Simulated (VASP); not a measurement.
Runs of VASP 6.6.1 on SnSe. The structure is that of space group Fm-3m (No. 225), or close to it. The cells are those of the table. 

| cell | gap on the mesh (eV) | pressure (GPa) |
| --- | --- | --- |
| a = 4.257 Å, angles 60.0°, 2 atoms | 0.62 | (a) |
| a = 4.271, b = 4.271, c = 4.257 Å, angles 60.1, 60.1, 59.8°, 2 atoms | 0.60 | (b) |
| a = 4.285, b = 4.285, c = 4.257 Å, angles 60.2, 60.2, 59.6°, 2 atoms | 0.57 | -4.1 |
| a = 4.243, b = 4.243, c = 4.257 Å, angles 59.9, 59.9, 60.2°, 2 atoms | (c) | -3.3 |
| a = 4.214, b = 4.214, c = 4.257 Å, angles 59.7, 59.7, 60.7°, 2 atoms | 0.72 | -2.6 |

Alike in all rows: task single point; level LDA; potentials or basis VASP PAW LDA potentials, release 64 (Sn_d, Se); no spin polarisation; k mesh 6 × 6 × 6; cutoff (eV) 500; smearing gaussian 0.02 eV.

Task: Estimate the missing entries.

Result: (a) -3.6; (b) -3.9; (c) 0.65.

Caveats: semilocal functionals underestimate gaps, and a narrow one can read as zero; spin-orbit coupling is left out, which moves the levels of the heavy elements; the cell stands under tension (at least some runs).

A k mesh can miss the band edges, and the runs leave out spin-orbit coupling on Se, Sn.

Cost: 5 timed runs behind this (LDA single point; inputs of 2 atoms) took 7.3 to 20 s of wall time each (median 13 s), on one MPI rank of Intel Xeon 8481C. Launch command: `mpirun -np 1 vasp_std > vasp.out`. The hosts were shared with other jobs.
